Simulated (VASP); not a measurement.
# Zr3Si (Fm-3m) in VASP: a series of runs

Runs on Zr3Si. Level: PBE. Tasks: single point, relaxation of cell and atoms.

Program: VASP 6.6.1. These are calculated values, not measurements. Logs are shortened: lines on timing, memory, paths and dates and some standing lists are left out, and cuts for length are marked.

**1. The cell of the first run**

It takes space group Fm-3m (No. 225, cubic). The conventional cell has a = 6.452 Å, b = 6.452 Å, c = 6.452 Å, α = 90.00°, β = 90.00°, γ = 90.00°. Within 3.7 Å of Zr (site symmetry m-3m) lie 8 Zr at 2.79 Å and 6 Si at 3.23 Å. Zr (site symmetry -43m) has 4 Si at 2.79 Å and 10 Zr at 2.79 to 3.23 Å within 3.7 Å. Within 3.7 Å of Si (site symmetry m-3m) lie 14 Zr at 2.79 to 3.23 Å.

The cell was generated, and may not be a known phase.

**2. Single point, PBE**

The input, INCAR:

```
SYSTEM = Zr3Si
  ALGO = Normal
  EDIFF = 1E-6
  ENCUT = 500
  GGA = PE
  GGA_COMPAT = .FALSE.
  ISIF = 2
  ISMEAR = 0
  LASPH = .TRUE.
  LCHARG = .TRUE.
  LELF = .TRUE.
  LREAL = .FALSE.
  LVHAR = .TRUE.
  LWAVE = .FALSE.
  NBANDS = 28
  NELM = 120
  PREC = Accurate
  SIGMA = 0.1
```

The input, KPOINTS:

```
k-points
0
G
  6 6 6
  0 0 0
```

The input, POSCAR:

```
Zr3Si
1.0
    0.0000000000      3.2261721400      3.2261721400
    3.2261721400      0.0000000000      3.2261721400
    3.2261721400      3.2261721400      0.0000000000
Zr Si
3 1
Direct
    0.5000000000      0.5000000000      0.5000000000
    0.7500000000      0.7500000000      0.7500000000
    0.2500000000      0.2500000000      0.2500000000
    0.0000000000      0.0000000000      0.0000000000
```

Potentials or basis: VASP PAW PBE potentials, release 64 (Zr_sv, Si).

Launch:

```bash
> cat potpaw_PBE.64/Zr_sv/POTCAR potpaw_PBE.64/Si/POTCAR > POTCAR
> mpirun -np 1 vasp_std > vasp.out
```

OUTCAR:

```text
SYSTEM = Zr3Si
   EDIFF = 1E-6
   ENCUT = 500
   GGA = PE
   ISIF = 2
   ISMEAR = 0
   LASPH = .TRUE.
   LREAL = .FALSE.
   NELM = 120
   PREC = Accurate

 ion  position               nearest neighbor table
   1  0.500  0.500  0.500-   3 2.79   3 2.79   3 2.79   2 2.79   3 2.79   2 2.79   2 2.79   2 2.79
                             4 3.23   4 3.23   4 3.23   4 3.23   4 3.23   4 3.23
   2  0.750  0.750  0.750-   1 2.79   1 2.79   1 2.79   1 2.79   4 2.79   4 2.79   4 2.79   4 2.79
                             3 3.23   3 3.23   3 3.23   3 3.23   3 3.23   3 3.23
   3  0.250  0.250  0.250-   4 2.79   4 2.79   4 2.79   1 2.79   4 2.79   1 2.79   1 2.79   1 2.79
                             2 3.23   2 3.23   2 3.23   2 3.23   2 3.23   2 3.23
   4  0.000  0.000  0.000-   2 2.79   2 2.79   2 2.79   2 2.79   3 2.79   3 2.79   3 2.79   3 2.79
                             1 3.23   1 3.23   1 3.23   1 3.23   1 3.23   1 3.23

  LATTYP: Found a face centered cubic cell.
 ALAT       =     6.4523442800

  Lattice vectors:

 A1 = (   0.0000000000,   3.2261721400,   3.2261721400)
 A2 = (   3.2261721400,   0.0000000000,   3.2261721400)
 A3 = (   3.2261721400,   3.2261721400,   0.0000000000)

Analysis of symmetry for initial positions (statically):
=====================================================================
 Subroutine PRICEL returns:
 Original cell was already a primitive cell.

 Routine SETGRP: Setting up the symmetry group for a
 face centered cubic supercell.

 Subroutine GETGRP returns: Found 48 space group operations
 (whereof 48 operations were pure point group operations)
 out of a pool of 48 trial point group operations.

The static configuration has the point symmetry O_h .

Analysis of symmetry for dynamics (positions and initial velocities):
=====================================================================
 Subroutine PRICEL returns:
 Original cell was already a primitive cell.

 Routine SETGRP: Setting up the symmetry group for a
 face centered cubic supercell.

 Subroutine GETGRP returns: Found 48 space group operations
 (whereof 48 operations were pure point group operations)
 out of a pool of 48 trial point group operations.

The dynamic configuration has the point symmetry O_h .

 Subroutine INISYM returns: Found 48 space group operations
 (whereof 48 operations are pure point group operations),
 and found     1 'primitive' translations

----------------------------------------------------------------------------------------

                                     Primitive cell

  volume of cell :      67.1572

  direct lattice vectors                    reciprocal lattice vectors
     0.000000000  3.226172140  3.226172140    -0.154982431  0.154982431  0.154982431
     3.226172140  0.000000000  3.226172140     0.154982431 -0.154982431  0.154982431
     3.226172140  3.226172140  0.000000000     0.154982431  0.154982431 -0.154982431

  length of vectors
     4.562496395  4.562496395  4.562496395     0.268437444  0.268437444  0.268437444

  position of ions in fractional coordinates (direct lattice)
     0.500000000  0.500000000  0.500000000
     0.750000000  0.750000000  0.750000000
     0.250000000  0.250000000  0.250000000
     0.000000000  0.000000000  0.000000000

  ion indices of the primitive-cell ions
   primitive index   ion index
                 1           1
                 2           2
                 3           3
                 4           4

----------------------------------------------------------------------------------------

 KPOINTS: k-points

Automatic generation of k-mesh.
 Grid dimensions read from file:
 generate k-points for:    6    6    6

 Generating k-lattice:

  Cartesian coordinates                     Fractional coordinates (reciprocal lattice)
    -0.025830405  0.025830405  0.025830405     0.166666667  0.000000000  0.000000000
     0.025830405 -0.025830405  0.025830405     0.000000000  0.166666667  0.000000000
     0.025830405  0.025830405 -0.025830405     0.000000000  0.000000000  0.166666667

  Length of vectors
     0.044739574  0.044739574  0.044739574

  Shift w.r.t. Gamma in fractional coordinates (k-lattice)
     0.000000000  0.000000000  0.000000000

 Subroutine IBZKPT returns following result:
 ===========================================

 Found     16 irreducible k-points:

 Following reciprocal coordinates:
            Coordinates               Weight
  0.000000  0.000000  0.000000      1.000000
  0.166667  0.000000  0.000000      8.000000
  0.333333  0.000000  0.000000      8.000000
  0.500000  0.000000  0.000000      4.000000
  0.166667  0.166667  0.000000      6.000000
  0.333333  0.166667  0.000000     24.000000
[... 8 lines left out ...]
 -0.333333  0.333333  0.166667     24.000000
 -0.333333  0.500000  0.166667     12.000000
   k-points           NKPTS =     16   k-points in BZ     NKDIM =     16   number of bands    NBANDS=     28
   number of dos      NEDOS =    301   number of ions     NIONS =      4
   total plane-waves  NPLWV =  46656
   dimension x,y,z NGX =    36 NGY =   36 NGZ =   36
   dimension x,y,z NGXF=    72 NGYF=   72 NGZF=   72
   ions per type =               3   1
   NGX,Y,Z   is equivalent  to a cutoff of  13.12, 13.12, 13.12 a.u.
   NGXF,Y,Z  is equivalent  to a cutoff of  26.23, 26.23, 26.23 a.u.
 SYSTEM =  Zr3Si
   PREC   = accura    normal or accurate (medium, high low for compatibility)
   ISTART =      0    job   : 0-new  1-cont  2-samecut
   ICHARG =      2    charge: 1-file 2-atom 10-const
   ISPIN  =      1    spin polarized calculation?
   LNONCOLLINEAR =      F non collinear calculations
   LSORBIT =      F    spin-orbit coupling
   LASPH  =      T    aspherical Exc in radial PAW
   ENCUT  =  500.0 eV  36.75 Ry    6.06 a.u.   8.32  8.32  8.32*2*pi/ulx,y,z
   NELM   =    120;   NELMIN=  2; NELMDL= -5     # of ELM steps
   EDIFF  = 0.1E-05   stopping-criterion for ELM
   LREAL  =      F    real-space projection
   EDIFFG = 0.1E-04   stopping-criterion for IOM
   NSW    =      0    number of steps for IOM
   IBRION =     -1    ionic relax: 0-MD 1-quasi-New 2-CG
   NFREE  =      0    steps in history (QN), initial steepest desc. (CG)
   ISIF   =      2    stress and relaxation
   ISYM   =      2    0-nonsym 1-usesym 2-fastsym
   POTIM  = 0.5000    time-step for ionic-motion
   TEBEG  =    0.0;   TEEND  =   0.0 temperature during run
   PSTRESS=    0.0 pullay stress
   NELECT =      40.0000    total number of electrons
   NUPDOWN=      -1.0000    fix difference up-down
   EMIN   =  10.00;   EMAX   =-10.00  energy-range for DOS
   EFERMI =   0.00;   METHOD = LEGACY
   ISMEAR =     0;   SIGMA  =   0.10  broadening in eV -4-tet -1-fermi 0-gaus
   EFERMI_NEDOS =   21; number of points for ismear=-14 and -15
   IALGO  =     38    algorithm
   IMIX   =      4    mixing-type and parameters
     AMIX     =   0.40;   BMIX     =  1.00
     AMIX_MAG =   1.60;   BMIX_MAG =  1.00
  volume/ion in A,a.u.               =      16.79       113.30
  Fermi-wavevector in a.u.,A,eV,Ry     =   1.377412  2.602932 25.813853  1.897265
  Thomas-Fermi vector in A             =   2.502568
   LORBIT       =      0    0 simple, 1 ext, 2 COOP (PROOUT), +10 PAW based schemes
   GGA     = PE    functional components
   LHFCALC =     F    Hartree Fock is set to
   AEXX    =    0.0000 exact exchange contribution
   IVDW    =     0    specifies the selected vdW correction
   LEPSILON=     F    determine dielectric tensor
   LRPA    =     F    only Hartree local field effects (RPA)
 non-spin polarized calculation
 Gauss-broadening in eV      SIGMA  =   0.10
  energy-cutoff  :      500.00
  volume of cell :       67.16
 maximum number of plane-waves:      1724
 NGX is ok and might be reduce to    36
   NGX = 17   NGY = 17   NGZ = 17

 number of electron      39.9999999 magnetization

 Free energy of the ion-electron system (eV)
  ---------------------------------------------------
  ext. energy  EPLUGINS =         0.00000000
  ---------------------------------------------------
  free energy    TOTEN  =       -30.79362039 eV

  energy without entropy =      -30.77342796  energy(sigma->0) =      -30.78352417

 E-fermi :  11.7844     XC(G=0): -12.1602

 val. band max:       11.7605693119   @ k =  -0.3333   0.1667   0.0000
 cond. band min:      11.7906543836   @ k =  -0.3333   0.5000   0.1667
 fundamental gap:      0.0300850718
 Fermi energy:        11.7844365648

 k-point     1 :       0.0000    0.0000    0.0000
  band No.  band energies     occupation
      1     -36.5160      2.00000
      2     -36.1580      2.00000
      3     -35.8403      2.00000
      4     -14.8551      2.00000
      5     -14.8551      2.00000
      6     -14.8551      2.00000
[... 20 lines left out ...]
     27      16.7726      0.00000
     28      17.4928      0.00000

 k-point     2 :       0.1667    0.0000    0.0000
  band No.  band energies     occupation
      1     -36.4819      2.00000
      2     -36.1678      2.00000
      3     -35.8672      2.00000
      4     -15.0034      2.00000
      5     -14.9527      2.00000
      6     -14.9527      2.00000
[... 20 lines left out ...]
     27      16.5591      0.00000
     28      17.1845      0.00000

 k-point     3 :       0.3333    0.0000    0.0000
  band No.  band energies     occupation
      1     -36.3954      2.00000
      2     -36.1970      2.00000
      3     -35.9295      2.00000
      4     -15.0652      2.00000
      5     -15.0652      2.00000
      6     -15.0485      2.00000
[... 20 lines left out ...]
     27      16.0723      0.00000
     28      16.5504      0.00000

 k-point     4 :       0.5000    0.0000    0.0000
  band No.  band energies     occupation
      1     -36.3252      2.00000
      2     -36.2327      2.00000
      3     -35.9665      2.00000
      4     -15.1077      2.00000
      5     -15.1077      2.00000
      6     -15.0120      2.00000
[... 330 lines left out ...]
     27      16.5623      0.00000
     28      16.6011      0.00000

 k-point    15 :      -0.3333    0.3333    0.1667
  band No.  band energies     occupation
      1     -36.2627      2.00000
      2     -36.2318      2.00000
      3     -36.0321      2.00000
      4     -15.3646      2.00000
      5     -15.0621      2.00000
      6     -15.0266      2.00000
[... 20 lines left out ...]
     27      15.5277      0.00000
     28      16.4112      0.00000

 k-point    16 :      -0.3333    0.5000    0.1667
  band No.  band energies     occupation
      1     -36.2443      2.00000
      2     -36.2187      2.00000
      3     -36.0642      2.00000
      4     -15.4253      2.00000
      5     -15.2197      2.00000
      6     -14.7737      2.00000
[... 20 lines left out ...]
     27      15.3394      0.00000
     28      15.4544      0.00000

------------------------ aborting loop because EDIFF is reached ----------------------------------------

  FORCE on cell =-STRESS in cart. coord.  units (eV):
  Direction    XX          YY          ZZ          XY          YZ          ZX
  --------------------------------------------------------------------------------------
  -------------------------------------------------------------------------------------
  Total       10.9306049     10.9306049     10.9306049     -0.0000000      0.0000000      0.0000000
  in kB      260.7727307    260.7727307    260.7727307     -0.0000000      0.0000000      0.0000000
  external PRESSURE =     260.7727307 kB  Pullay stress =       0.0000000 kB

 VOLUME and BASIS-vectors are now :
 -----------------------------------------------------------------------------
  energy-cutoff  :      500.00
  volume of cell :       67.16
      direct lattice vectors                 reciprocal lattice vectors
     0.000000000  3.226172140  3.226172140    -0.154982431  0.154982431  0.154982431
     3.226172140  0.000000000  3.226172140     0.154982431 -0.154982431  0.154982431
     3.226172140  3.226172140  0.000000000     0.154982431  0.154982431 -0.154982431

 POSITION                                       TOTAL-FORCE (eV/Angst)
 -----------------------------------------------------------------------------------
      3.22617      3.22617      3.22617         0.000000     -0.000000     -0.000000
      4.83926      4.83926      4.83926         0.000000     -0.000000      0.000000
      1.61309      1.61309      1.61309        -0.000000      0.000000      0.000000
      0.00000      0.00000      0.00000         0.000000     -0.000000     -0.000000
 -----------------------------------------------------------------------------------
    total drift:                                0.000000      0.000000      0.000000

  FREE ENERGIE OF THE ION-ELECTRON SYSTEM (eV)
  ---------------------------------------------------
  free  energy   TOTEN  =       -30.7936203871 eV

  energy  without entropy=      -30.7734279582  energy(sigma->0) =      -30.78352417
```

Wall time 51 s (1 thread of Intel Xeon 8259CL, shared host); peak memory 0.21 GiB.

Results:

| Property | Result |
| --- | --- |
| Free energy | -30.7936 eV |
| Pressure | 26.1 GPa |
| Band gap on the k mesh | zero (bands 20 and 21 overlap by 1.02 eV) |

Levels at points of the mesh, in eV from the Fermi level:
| k point | band 17 | band 18 | band 19 | band 20 | band 21 | band 22 | band 23 | band 24 |
| --- | --- | --- | --- | --- | --- | --- | --- | --- |
| (0.00, 0.00, 0.00) | -3.26 | -3.26 | 0.23 | 0.23 | 0.23 | 1.82 | 3.54 | 3.54 |
| (0.50, 0.00, 0.00) | -0.97 | -0.88 | -0.88 | 0.07 | 0.07 | 1.05 | 1.11 | 1.11 |
| (0.50, 0.50, 0.00) | -1.80 | -1.80 | -1.02 | -0.78 | -0.78 | 0.60 | 2.42 | 2.42 |

Caveat: the cell stands under pressure.

**3. Single point, PBE**

This run uses another cell than the first one, of 19.86 Å³/atom.

The input, INCAR:

```
  ALGO = Normal
  EDIFF = 1E-6
  ENCUT = 500
  GGA = PE
  GGA_COMPAT = False
  ISIF = 2
  ISMEAR = 0
  LASPH = True
  LCHARG = False
  LREAL = False
  LWAVE = False
  NBANDS = 28
  NELM = 120
  PREC = Accurate
  SIGMA = 0.1
```

The input, KPOINTS:

```
k-points
0
Gamma
  6 6 6
```

The input, POSCAR:

```
Zr3Si
1.0
    0.0000000000      3.4120517157      3.4120517157
    3.4120517157      0.0000000000      3.4120517157
    3.4120517157      3.4120517157      0.0000000000
Zr Si
3 1
Direct
    0.5000000000      0.5000000000      0.5000000000
    0.7500000000      0.7500000000      0.7500000000
    0.2500000000      0.2500000000      0.2500000000
    0.0000000000      0.0000000000      0.0000000000
```

Potentials or basis: VASP PAW PBE potentials, release 64 (Zr_sv, Si).

Launch:

```bash
> cat potpaw_PBE.64/Zr_sv/POTCAR potpaw_PBE.64/Si/POTCAR > POTCAR
> mpirun -np 1 vasp_std > vasp.out
```

Wall time 53 s (1 thread of Intel Xeon 8259CL, shared host); peak memory 0.21 GiB.

The run converged. Its results:

```
Free energy            : -31.6747 eV
Pressure               : 0.1 GPa
Band gap on the k mesh : zero (bands 20 and 21 overlap by 0.59 eV)
```

Levels at points of the mesh, in eV from the Fermi level:
```
           k point  band 17  band 18  band 19  band 20  band 21  band 22  band 23  band 24
(0.00, 0.00, 0.00)    -2.47    -2.47     0.12     0.12     0.12     0.59     3.06     3.06
(0.50, 0.00, 0.00)    -0.78    -0.65    -0.65     0.04     0.04     0.69     1.08     1.08
(0.50, 0.50, 0.00)    -1.69    -1.69    -0.61    -0.47    -0.47     0.94     1.82     1.82
```

(Part 1 of 2 ends here.)

The gap in the log of VASP goes by the Fermi energy; the results here count the filled bands.